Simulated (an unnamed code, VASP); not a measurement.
One calculation of CsCl, two programs

Contents of INCAR:

```
SYSTEM = CsCl
  PREC = Accurate
  ENCUT = 500
  EDIFF = 1E-6
  ISMEAR = -1
  SIGMA = 0.03
  LREAL = .False.
  LASPH = .True.
  NELM = 120
  ALGO = Normal
  ISIF = 2
  LWAVE = .False.
  LCHARG = .False.
  GGA = PE
  NBANDS = 15
  GGA_COMPAT = .False.
```

KPOINTS

```
Automatic mesh
0
Gamma
  6 6 6
  0 0 0
```

File POSCAR:

```
CsCl
1.0
    4.1230000000      0.0000000000      0.0000000000
    0.0000000000      4.1230000000      0.0000000000
    0.0000000000      0.0000000000      4.1230000000
Cs Cl
1 1
Direct
    0.0000000000      0.0000000000      0.0000000000
    0.5000000000      0.5000000000      0.5000000000
```

Input for the unnamed code:

```yaml
crystal:
  lattice:
    - [4.123, 0.0, 0.0]
    - [0.0, 4.123, 0.0]
    - [0.0, 0.0, 4.123]
  atoms:
    - { symbol: Cs, position: [0.0, 0.0, 0.0] }
    - { symbol: Cl, position: [0.5, 0.5, 0.5] }
kpoints:
  mp_grid: { grid: [6, 6, 6] }
scf:
  occupations: { method: fermi_dirac, width: 0.03 }
hamiltonian:
  xc: pbe
  pseudopotentials: { kind: all_electron, lapw: { basis_error: 0.03 } }
output:
  forces: true
  stress: true
  eigenvalues: true
```

Alike in both runs: task single point; functional PBE; k mesh 6 × 6 × 6; occupations fermi-dirac, width 0.03 eV; no spin polarisation.

|  | VASP | unnamed code |
| --- | --- | --- |
| version | VASP 6.6.1 | unnamed code |
| potentials or method | VASP PAW PBE potentials, release 64 (Cs_sv, Cl), cutoff 500 eV | all-electron LAPW, scalar-relativistic |

```csv
,VASP,unnamed code,unnamed code less VASP
gap on the k mesh at the Fermi level (eV),5.26,5.27,+0.010
pressure (GPa),1.0,1.0,0.00
```

The unnamed code ran all-electron here, and VASP with PAW potentials.

Neither program's run includes spin-orbit coupling.

How long it took:

|  | unnamed code | VASP |
| --- | --- | --- |
| wall time | 1.9 s | not given |
| run on | 1 thread | 1 core |
| processor | Arm Neoverse V1 | Intel Xeon Platinum 8488C (Sapphire Rapids) |
| launch command | `dft run input.yaml --threads 1 --pin off --max-ram 2048MiB --backend cpu --events-out ev --progress --plain --runs-dir out` | `mpirun -np 1 vasp_std > vasp.out` |

Each run was timed once on a host shared with other jobs, which can slow it. A run may also have computed things that aren't shown. The unnamed code was a development build. These times show the scale of the cost.
